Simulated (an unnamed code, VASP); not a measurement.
**OsCl3: VASP beside the unnamed code**

INCAR

```
PREC     = Accurate       # precision mode
ENCUT    = 520            # plane-wave cutoff, eV
EDIFF    = 1E-6           # SCF threshold, eV
ISMEAR   = 0              # smearing method
SIGMA    = 0.05           # smearing width, eV
LREAL    = F              # projectors in reciprocal space
LASPH    = T              # aspherical terms in the spheres
NELM     = 150            # most SCF steps
ALGO     = Normal         # electronic algorithm
ISIF     = 2              # what is computed and relaxed
LWAVE    = F              # write WAVECAR
LCHARG   = F              # write CHGCAR
ISPIN    = 2              # spin polarisation
MAGMOM   = 2.29 0.14 0.14 0.16 # initial moments
LORBIT   = 11             # projections on sites
LMAXMIX  = 4              # l up to which the mixer works
LDAU     = T              # DFT+U
LDAUTYPE = 2            
LDAUL    = 2 -1           # shell
LDAUU    = 2 0            # U, eV
LDAUJ    = 0 0          
LDAUPRINT= 1            
GGA      = PE             # functional
NBANDS   = 26             # bands
```

Contents of KPOINTS:

```
Automatic mesh
0
Gamma
  6 6 6
```

POSCAR

```
OsCl3
1.0
    4.9289017405      0.0000000000      0.0000000000
    0.0000000000      4.9289017405      0.0000000000
    0.0000000000      0.0000000000      4.9289017405
Os Cl
1 3
Direct
    0.0000000000      0.0000000000      0.0000000000
    0.5000000000      0.0000000000      0.0000000000
    0.0000000000      0.0000000000      0.5000000000
    0.0000000000      0.5000000000      0.0000000000
```

Input for the unnamed code:

```yaml
crystal:
  lattice:
    - [4.9289017405, 0.0, 0.0]
    - [0.0, 4.9289017405, 0.0]
    - [0.0, 0.0, 4.9289017405]
  atoms:
    - { symbol: Os, position: [0.0, 0.0, 0.0], spin: 2.08 }
    - { symbol: Cl, position: [0.5, 0.0, 0.0] }
    - { symbol: Cl, position: [0.0, 0.0, 0.5] }
    - { symbol: Cl, position: [0.0, 0.5, 0.0] }
basis:
  ecutwfc: 420
  ecutrho_ratio: 4
kpoints:
  mp_grid: { grid: [6, 6, 6] }
hamiltonian:
  xc: pbe
  hubbard:
    sites:
      - { species: Os, l: d, u_eff: 2.0, starting_ns: start.occupation_matrices }
    ns_hold: { iters: 6 }
scf:
  occupations: { method: gaussian, width: 0.05 }
  lower_state_search: "off"
output:
  forces: true
  stress: true
  eigenvalues: true
  populations: true
  hubbard: { sites: [{ species: Os, l: d }] }
magnetization:
  spin_polarized: true
```

Alike in both runs: task single point; functional PBE; k mesh 6 × 6 × 6; occupations gaussian, width 0.05 eV; collinear spin; Hubbard terms Os d U = 2.0 eV.

|  | VASP | unnamed code |
| --- | --- | --- |
| version | VASP 6.6.1 | unnamed code |
| potentials or method | VASP PAW PBE potentials, release 64 (Os, Cl) | scalar-relativistic, plane waves, PAW |
| plane-wave cutoff (eV) | 520 | 420 |
| valence electrons in the cell | 29 | 37 |

```tsv
	VASP	unnamed code	unnamed code less VASP
gap on the k mesh at the Fermi level (eV)	none	none	-
pressure (GPa)	-1.5	-2.4	-0.93
net moment per atom (μB)	0.87	0.77	-0.104
size of the moment on the site where the two differ most (μB)	3.13	2.08	-1.048
```

The net moments are unlike, so the other rows may belong to different states. Site moments also hang on the region over which each program counts them. The programs project onto different local orbitals, so the same U acts differently, and such runs can settle in different states. A gap of «none» marks a metal or a gap that the smearing closes. VASP's potentials hold 29 valence electrons a cell and the unnamed code's 37, so a difference there can come from the potentials and not from the codes. The unnamed code's warnings: filled band counts differ across k points, symmetry narrowed by occupation matrices.

Spin-orbit coupling is off throughout.

Time and hardware:

- unnamed code: 70 s of wall time on 2 threads of an Arm Neoverse V2, started by `dft run input.yaml --threads 2 --pin off --max-ram 2662MiB --backend cpu --events-out ev --progress --plain --runs-dir out`.

Each time is that of a single run on a host shared with other jobs, which can slow it. A run may also have computed things that aren't shown. The unnamed code was a development build. These times show the scale of the cost.
